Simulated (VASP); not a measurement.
A run of VASP 6.6.1 is set up as follows.

File INCAR:

```
  ALGO = Normal
  EDIFF = 1E-7
  EDIFFG = -0.004
  ENCUT = 500
  GGA = PS
  GGA_COMPAT = False
  IBRION = 2
  ISIF = 3
  ISMEAR = 0
  LASPH = True
  LCHARG = False
  LREAL = False
  LWAVE = False
  NELM = 120
  NELMIN = 4
  NSW = 70
  PREC = Accurate
  PSTRESS = 300.0
  SIGMA = 0.02
```

KPOINTS

```
k-points
0
Gamma
  12 12 12
```

Contents of POSCAR:

```
NaCl
1.0
    0.0000000000      2.4306692509      2.4306692509
    2.4306692509      0.0000000000      2.4306692509
    2.4306692509      2.4306692509      0.0000000000
Na Cl
1 1
Direct
    0.0000000000      0.0000000000      0.0000000000
    0.5000000000      0.5000000000      0.5000000000
```

Potentials or basis: VASP PAW PBE potentials, release 64 (Na_pv, Cl).

Launch:

```console
$ cat potpaw_PBE.64/Na_pv/POTCAR potpaw_PBE.64/Cl/POTCAR > POTCAR
$ mpirun -np 1 vasp_std > vasp.out
```

Task: Predict the relaxed volume.

Result: 14.40 Å³/atom.

Task: What does it give for the space group after relaxing (to 0.1 Å)?

Result: Fm-3m (No. 225).

Task: Estimate the band gap on the k mesh.

Result: 6.93 eV (least direct gap 7.25 eV).

Task: What does it give for the relaxed cell?

Result: a = 3.441 Å, b = 3.441 Å, c = 3.441 Å, α = 60.00°, β = 60.00°, γ = 60.00°.

The path:
| step | energy change (eV) | largest force (eV/Å) | pressure (GPa) | volume (Å³) |
| --- | --- | --- | --- | --- |
| 1 | 0.0000 | 0.0000 | 30.39 | 28.72 |
| 2 | -0.0276 | 0.0000 | 29.66 | 28.87 |
| 3 | -0.0149 | 0.0000 | 30.01 | 28.80 |

Caveat: the cell is relaxed towards a set pressure, so the run minimises the enthalpy, not the energy; the PAW data sets were made with another functional, which shifts forces and pressure a little. A k mesh can miss the band edges.

Cost: the PBEsol cell relaxation behind this (2 atoms in its input) took 40 s of wall time on one MPI rank of Intel Xeon 8481C. The host was shared with other jobs.
